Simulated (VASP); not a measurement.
# KIr4 (C2/m) in VASP: single point with PBE

Aim: the single point of KIr4 with PBE.

Program: VASP 6.6.1. These are calculated values, not measurements. Logs are shortened: lines on timing, memory, paths and dates and some standing lists are left out, and cuts for length are marked.

## (1) The cell of the first run

The structure is monoclinic, space group C2/m (No. 12). Conventional cell: a = 4.794 Å, b = 2.783 Å, c = 12.431 Å, α = 90.00°, β = 95.14°, γ = 90.00°. Within 3.7 Å of K (site symmetry 2/m) lie 6 K at 2.77 to 2.78 Å and 6 Ir at 3.27 to 3.43 Å. Ir (site symmetry m) has 9 Ir at 2.70 to 2.78 Å and 3 K at 3.27 to 3.43 Å within 3.6 Å. Ir (site symmetry m) has 12 Ir at 2.70 to 2.78 Å within 3.6 Å.

The cell was generated, and may not be a known phase.

## (2) Single point, PBE

Contents of INCAR:

```
  ALGO = Normal
  EDIFF = 1E-6
  ENCUT = 500
  GGA = PE
  GGA_COMPAT = False
  ISIF = 2
  ISMEAR = 0
  LASPH = True
  LCHARG = False
  LREAL = False
  LWAVE = False
  NBANDS = 30
  NELM = 120
  PREC = Accurate
  SIGMA = 0.2
```

Contents of KPOINTS:

```
k-points
0
Gamma
  6 6 2
```

Contents of POSCAR:

```
KIr4
1.0
    2.3959919005     -1.3915193264     -0.0740978012
    2.3959919005      1.3915193264     -0.0740978012
   -0.7307583452      0.0000000000     12.4097361549
K Ir
1 4
Direct
    0.0000000000      0.0000000000      0.0000000000
    0.5641621090      0.5641621090      0.7651095156
    0.1880058615      0.1880058615      0.5894270287
    0.8119941385      0.8119941385      0.4105729713
    0.4358378910      0.4358378910      0.2348904844
```

Potentials or basis: VASP PAW PBE potentials, release 64 (K_sv, Ir).

Command:

```bash
$ cat potpaw_PBE.64/K_sv/POTCAR potpaw_PBE.64/Ir/POTCAR > POTCAR
$ mpirun -np 1 vasp_std > vasp.out
```

OUTCAR:

```text
EDIFF = 1E-6
   ENCUT = 500
   GGA = PE
   ISIF = 2
   ISMEAR = 0
   LASPH = True
   LREAL = False
   NELM = 120
   PREC = Accurate

 ion  position               nearest neighbor table
   1  0.000  0.000  0.000-   2 3.27   2 3.27   5 3.27   5 3.27   2 3.43   5 3.43
   2  0.564  0.564  0.765-   3 2.70   3 2.70   3 2.70   1 3.27   1 3.27   1 3.43
   3  0.188  0.188  0.589-   2 2.70   2 2.70   2 2.70   4 2.73   4 2.73   4 2.73
   4  0.812  0.812  0.411-   5 2.70   5 2.70   5 2.70   3 2.73   3 2.73   3 2.73
   5  0.436  0.436  0.235-   4 2.70   4 2.70   4 2.70   1 3.27   1 3.27   1 3.43

  LATTYP: Found a base centered monoclinic cell.
 ALAT       =     4.7942747820
 B/A-ratio  =     0.5804921035
 C/A-ratio  =     2.5929329832
 COS(beta)  =    -0.0896134678

  Lattice vectors:

 A1 = (   2.3959919005,  -1.3915193264,  -0.0740978012)
 A2 = (   2.3959919005,   1.3915193264,  -0.0740978012)
 A3 = (  -0.7307583452,   0.0000000000,  12.4097361549)

Analysis of symmetry for initial positions (statically):
=====================================================================
 Subroutine PRICEL returns:
 Original cell was already a primitive cell.

 Routine SETGRP: Setting up the symmetry group for a
 base centered monoclinic supercell.

 Subroutine GETGRP returns: Found  4 space group operations
 (whereof  4 operations were pure point group operations)
 out of a pool of  4 trial point group operations.

The static configuration has the point symmetry C_2h.

Analysis of symmetry for dynamics (positions and initial velocities):
=====================================================================
 Subroutine PRICEL returns:
 Original cell was already a primitive cell.

 Routine SETGRP: Setting up the symmetry group for a
 base centered monoclinic supercell.

 Subroutine GETGRP returns: Found  4 space group operations
 (whereof  4 operations were pure point group operations)
 out of a pool of  4 trial point group operations.

The dynamic configuration has the point symmetry C_2h.

 Subroutine INISYM returns: Found  4 space group operations
 (whereof  4 operations are pure point group operations),
 and found     1 'primitive' translations

----------------------------------------------------------------------------------------

                                     Primitive cell

  volume of cell :      82.5991

  direct lattice vectors                    reciprocal lattice vectors
     2.395991900 -1.391519326 -0.074097801     0.209062562 -0.359319479  0.012310835
     2.395991900  1.391519326 -0.074097801     0.209062562  0.359319479  0.012310835
    -0.730758345  0.000000000 12.409736155     0.002496600  0.000000000  0.080728905

  length of vectors
     2.771749214  2.771749214 12.431233213     0.415895660  0.415895660  0.080767500

  position of ions in fractional coordinates (direct lattice)
     0.000000000  0.000000000  0.000000000
     0.564162109  0.564162109  0.765109516
     0.188005862  0.188005862  0.589427029
     0.811994138  0.811994138  0.410572971
     0.435837891  0.435837891  0.234890484

  ion indices of the primitive-cell ions
   primitive index   ion index
                 1           1
                 2           2
                 3           3
                 4           4
                 5           5

----------------------------------------------------------------------------------------

 KPOINTS: k-points

Automatic generation of k-mesh.
 Grid dimensions read from file:
 generate k-points for:    6    6    2

 Generating k-lattice:

  Cartesian coordinates                     Fractional coordinates (reciprocal lattice)
     0.034843760 -0.059886580  0.002051806     0.166666667 -0.000000000  0.000000000
     0.034843760  0.059886580  0.002051806    -0.000000000  0.166666667  0.000000000
     0.001248300  0.000000000  0.040364453    -0.000000000 -0.000000000  0.500000000

  Length of vectors
     0.069315943  0.069315943  0.040383750

  Shift w.r.t. Gamma in fractional coordinates (k-lattice)
     0.000000000  0.000000000  0.000000000

 Subroutine IBZKPT returns following result:
 ===========================================

 Found     26 irreducible k-points:

 Following reciprocal coordinates:
            Coordinates               Weight
  0.000000  0.000000  0.000000      1.000000
  0.166667 -0.000000 -0.000000      4.000000
  0.333333  0.000000 -0.000000      4.000000
  0.500000  0.000000 -0.000000      2.000000
  0.166667  0.166667 -0.000000      2.000000
  0.333333  0.166667  0.000000      4.000000
[... 16 lines left out ...]
  0.333333  0.333333  0.500000      2.000000
  0.500000  0.333333  0.500000      4.000000
 [... further k-points ...]
   k-points           NKPTS =     26   k-points in BZ     NKDIM =     26   number of bands    NBANDS=     30
   number of dos      NEDOS =    301   number of ions     NIONS =      5
   total plane-waves  NPLWV =  38400
   dimension x,y,z NGX =    20 NGY =   20 NGZ =   96
   dimension x,y,z NGXF=    40 NGYF=   40 NGZF=  192
   ions per type =               1   4
   NGX,Y,Z   is equivalent  to a cutoff of  12.00, 12.00, 12.84 a.u.
   NGXF,Y,Z  is equivalent  to a cutoff of  23.99, 23.99, 25.68 a.u.
 SYSTEM =  unknown system
   PREC   = accura    normal or accurate (medium, high low for compatibility)
   ISTART =      0    job   : 0-new  1-cont  2-samecut
   ICHARG =      2    charge: 1-file 2-atom 10-const
   ISPIN  =      1    spin polarized calculation?
   LNONCOLLINEAR =      F non collinear calculations
   LSORBIT =      F    spin-orbit coupling
   LASPH  =      T    aspherical Exc in radial PAW
   ENCUT  =  500.0 eV  36.75 Ry    6.06 a.u.   5.05  5.05 22.67*2*pi/ulx,y,z
   NELM   =    120;   NELMIN=  2; NELMDL= -5     # of ELM steps
   EDIFF  = 0.1E-05   stopping-criterion for ELM
   LREAL  =      F    real-space projection
   EDIFFG = 0.1E-04   stopping-criterion for IOM
   NSW    =      0    number of steps for IOM
   IBRION =     -1    ionic relax: 0-MD 1-quasi-New 2-CG
   NFREE  =      0    steps in history (QN), initial steepest desc. (CG)
   ISIF   =      2    stress and relaxation
   ISYM   =      2    0-nonsym 1-usesym 2-fastsym
   POTIM  = 0.5000    time-step for ionic-motion
   TEBEG  =    0.0;   TEEND  =   0.0 temperature during run
   PSTRESS=    0.0 pullay stress
   NELECT =      45.0000    total number of electrons
   NUPDOWN=      -1.0000    fix difference up-down
   EMIN   =  10.00;   EMAX   =-10.00  energy-range for DOS
   EFERMI =   0.00;   METHOD = LEGACY
   ISMEAR =     0;   SIGMA  =   0.20  broadening in eV -4-tet -1-fermi 0-gaus
   EFERMI_NEDOS =   21; number of points for ismear=-14 and -15
   IALGO  =     38    algorithm
   IMIX   =      4    mixing-type and parameters
     AMIX     =   0.40;   BMIX     =  1.00
     AMIX_MAG =   1.60;   BMIX_MAG =  1.00
  volume/ion in A,a.u.               =      16.52       111.48
  Fermi-wavevector in a.u.,A,eV,Ry     =   1.337069  2.526694 24.323864  1.787754
  Thomas-Fermi vector in A             =   2.465646
   LORBIT       =      0    0 simple, 1 ext, 2 COOP (PROOUT), +10 PAW based schemes
   GGA     = PE    functional components
   LHFCALC =     F    Hartree Fock is set to
   AEXX    =    0.0000 exact exchange contribution
   IVDW    =     0    specifies the selected vdW correction
   LEPSILON=     F    determine dielectric tensor
   LRPA    =     F    only Hartree local field effects (RPA)
 non-spin polarized calculation
 Gauss-broadening in eV      SIGMA  =   0.20
  energy-cutoff  :      500.00
  volume of cell :       82.60
 maximum number of plane-waves:      2120
   NGX = 11   NGY = 11   NGZ = 45

 number of electron      44.9999997 magnetization

 Free energy of the ion-electron system (eV)
  ---------------------------------------------------
  ext. energy  EPLUGINS =         0.00000000
  ---------------------------------------------------
  free energy    TOTEN  =       -34.26035211 eV

  energy without entropy =      -34.13824617  energy(sigma->0) =      -34.19929914

 E-fermi :   7.6036     XC(G=0): -12.5243

 val. band max:        7.6019527742   @ k =   0.3333   0.3333  -0.0000
 cond. band min:       7.6194467272   @ k =   0.3333   0.0000   0.5000
 fundamental gap:      0.0174939529
 Fermi energy:         7.6036119571

 k-point     1 :       0.0000    0.0000    0.0000
  band No.  band energies     occupation
      1     -25.4687      2.00000
      2      -8.5603      2.00000
      3      -6.9150      2.00000
      4      -6.8992      2.00000
      5      -2.3990      2.00000
      6      -0.9782      2.00000
[... 22 lines left out ...]
     29       8.4647      0.00000
     30       9.7352      0.00000

 k-point     2 :       0.1667   -0.0000   -0.0000
  band No.  band energies     occupation
      1     -25.2564      2.00000
      2      -8.3558      2.00000
      3      -7.8980      2.00000
      4      -7.1066      2.00000
      5      -1.4510      2.00000
      6      -0.1089      2.00000
[... 22 lines left out ...]
     29      10.2124      0.00000
     30      11.2917      0.00000

 k-point     3 :       0.3333    0.0000   -0.0000
  band No.  band energies     occupation
      1     -24.7933      2.00000
      2      -9.6350      2.00000
      3      -7.9189      2.00000
      4      -7.4867      2.00000
      5       0.2584      2.00000
      6       0.8534      2.00000
[... 22 lines left out ...]
     29      10.1516      0.00000
     30      13.2506      0.00000

 k-point     4 :       0.5000    0.0000   -0.0000
  band No.  band energies     occupation
      1     -24.5382      2.00000
      2     -10.4356      2.00000
      3      -7.6844      2.00000
      4      -7.6646      2.00000
      5       0.5072      2.00000
      6       0.6526      2.00000
[... 22 lines left out ...]
     29      11.1917      0.00000
     30      11.3073      0.00000

 k-point     5 :       0.1667    0.1667   -0.0000
  band No.  band energies     occupation
      1     -25.2531      2.00000
      2      -8.3542      2.00000
      3      -7.8905      2.00000
      4      -7.1251      2.00000
      5      -1.4428      2.00000
      6      -0.1003      2.00000
[... 22 lines left out ...]
     29      10.3067      0.00000
     30      11.2412      0.00000
[... 526 lines left out ...]
     29      12.2372      0.00000
     30      12.8545      0.00000

 k-point    22 :      -0.1667    0.1667    0.5000
  band No.  band energies     occupation
      1     -24.9174      2.00000
      2      -9.0257      2.00000
      3      -8.0340      2.00000
      4      -7.6431      2.00000
      5       0.0727      2.00000
      6       1.0061      2.00000
[... 22 lines left out ...]
     29      11.2729      0.00000
     30      12.1621      0.00000

 k-point    23 :       0.3333    0.3333    0.5000
  band No.  band energies     occupation
      1     -24.7823      2.00000
      2      -9.6366      2.00000
      3      -7.9136      2.00000
      4      -7.5172      2.00000
      5       0.2735      2.00000
      6       0.8688      2.00000
[... 22 lines left out ...]
     29      10.4018      0.00000
     30      12.4410      0.00000

 k-point    24 :       0.5000    0.3333    0.5000
  band No.  band energies     occupation
      1     -24.5308      2.00000
      2     -10.0337      2.00000
      3      -8.2647      2.00000
      4      -7.6824      2.00000
      5       1.1366      2.00000
      6       1.2484      2.00000
[... 22 lines left out ...]
     29      11.7216      0.00000
     30      13.3632      0.00000

 [... further k-points ...]

------------------------ aborting loop because EDIFF is reached ----------------------------------------

  FORCE on cell =-STRESS in cart. coord.  units (eV):
  Direction    XX          YY          ZZ          XY          YZ          ZX
  --------------------------------------------------------------------------------------
  -------------------------------------------------------------------------------------
  Total        0.1616124     -0.0312489      0.4382763      0.0000000      0.0000000     -0.1494995
  in kB        3.1347993     -0.6061355      8.5012549      0.0000000      0.0000000     -2.8998442
  external PRESSURE =       3.6766396 kB  Pullay stress =       0.0000000 kB

 VOLUME and BASIS-vectors are now :
 -----------------------------------------------------------------------------
  energy-cutoff  :      500.00
  volume of cell :       82.60
      direct lattice vectors                 reciprocal lattice vectors
     2.395991900 -1.391519326 -0.074097801     0.209062562 -0.359319479  0.012310835
     2.395991900  1.391519326 -0.074097801     0.209062562  0.359319479  0.012310835
    -0.730758345  0.000000000 12.409736155     0.002496600  0.000000000  0.080728905

 POSITION                                       TOTAL-FORCE (eV/Angst)
 -----------------------------------------------------------------------------------
      0.00000      0.00000      0.00000         0.000000      0.000000      0.000000
      2.14435      0.00000      9.41120        -0.002266      0.000000      0.075680
      0.47019      0.00000      7.28677         0.004815      0.000000     -0.055283
      3.59103      0.00000      4.97477        -0.004815      0.000000      0.055283
      1.91688      0.00000      2.85034         0.002266      0.000000     -0.075680
 -----------------------------------------------------------------------------------
    total drift:                               -0.000000     -0.000000     -0.000000

  FREE ENERGIE OF THE ION-ELECTRON SYSTEM (eV)
  ---------------------------------------------------
  free  energy   TOTEN  =       -34.2603521093 eV

  energy  without entropy=      -34.1382461688  energy(sigma->0) =      -34.19929914
```

Wall time 2.6 min (1 thread of Intel Xeon 8481C, shared host); peak memory 0.22 GiB.

What came out:

```yaml
Free_energy: -34.2604 eV
Pressure: 0.4 GPa
Largest_force: 0.076 eV/Å
Band_gap_on_the_k_mesh: zero (an odd number of electrons rules out a gap without spin polarisation)
```

Forces in eV/Å, atoms in the order of the input:
```
K    0.000  0.000  0.000
Ir  -0.002  0.000  0.076
Ir   0.005  0.000 -0.055
Ir  -0.005  0.000  0.055
Ir   0.002  0.000 -0.076
```

Caveat: the k points lie up to 0.44 Å⁻¹ apart, too coarse for converged energies and pressures of a metal; spin-orbit coupling is left out, which moves the levels of the heavy elements.
